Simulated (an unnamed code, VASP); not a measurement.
One calculation of PbI2, two programs

File INCAR:

```
ALGO = Normal
EDIFF = 1E-6
ENCUT = 500
GGA = PS
GGA_COMPAT = False
ISIF = 2
ISMEAR = -1
LASPH = True
LCHARG = True
LELF = True
LREAL = False
LVHAR = True
LWAVE = False
NBANDS = 21
NELM = 120
PREC = Accurate
SIGMA = 0.05
```

KPOINTS

```
k-points
0
Gamma
  7 7 4
```

Contents of POSCAR:

```
PbI2
1.0
    4.4620147252      0.0000000000      0.0000000000
   -2.2310073626      3.8642181040      0.0000000000
    0.0000000000      0.0000000000      6.8345722805
Pb I
1 2
Direct
    0.0000000000      0.0000000000      0.0000000000
    0.6666666667      0.3333333333      0.7350000000
    0.3333333333      0.6666666667      0.2650000000
```

Contents of input.yaml:

```yaml
crystal:
  lattice:
    - [4.4620147252, 0.0, 0.0]
    - [-2.2310073626, 3.864218104, 0.0]
    - [0.0, 0.0, 6.8345722805]
  atoms:
    - { symbol: Pb, position: [0.0, 0.0, 0.0] }
    - { symbol: I, position: [0.6666666667, 0.3333333333, 0.735] }
    - { symbol: I, position: [0.3333333333, 0.6666666667, 0.265] }
kpoints:
  mp_grid: { grid: [7, 7, 4] }
scf:
  occupations: { method: fermi_dirac, width: 0.05 }
hamiltonian:
  xc: pbesol
  pseudopotentials: { kind: all_electron, lapw: { basis_error: 0.001 } }
output:
  forces: true
  stress: true
  eigenvalues: true
```

Change from the starting cell: volume scaled by 0.94.

Alike in both runs: task single point; functional PBEsol; k mesh 7 × 7 × 4; occupations fermi-dirac, width 0.05 eV; no spin polarisation.

|  | VASP | unnamed code |
| --- | --- | --- |
| version | VASP 6.6.1 | unnamed code |
| potentials or method | VASP PAW PBE potentials, release 64 (Pb_d, I), cutoff 500 eV | all-electron LAPW, scalar-relativistic |

VASP gave:

```
gap on the k mesh at the Fermi level (eV)                     : 2.04
least direct gap on the mesh (eV)                             : 2.04
pressure (GPa)                                                : 2.0
traceless stress, the component that is largest in VASP (GPa) : 0.10
rms of the force components (eV/Å)                            : 0.164
```

Task: What did the unnamed code give for the same quantities?

Result: gap on the k mesh at the Fermi level (eV): 2.04; least direct gap on the mesh (eV): 2.04; pressure (GPa): 2.0; traceless stress, the component that is largest in VASP (GPa): 0.10; rms of the force components (eV/Å): 0.163.

VASP's potentials were made for PBE, not for PBEsol. Atom by atom the forces differ by 0.001 eV/Å (rms over components). The unnamed code ran all-electron here, and VASP with PAW potentials.

Spin-orbit coupling is off throughout.

How long it took:

- unnamed code: 5.5 s of wall time on 2 threads of an Intel Xeon 6975P-C (Granite Rapids), started by `dft run input.yaml --threads 2 --pin off --max-ram 8192MiB --backend cpu --events-out ev --progress --plain --runs-dir out`.

Each time is that of a single run on a shared host, so it is rough. A run may also have computed things that aren't shown. The unnamed code was a development build.
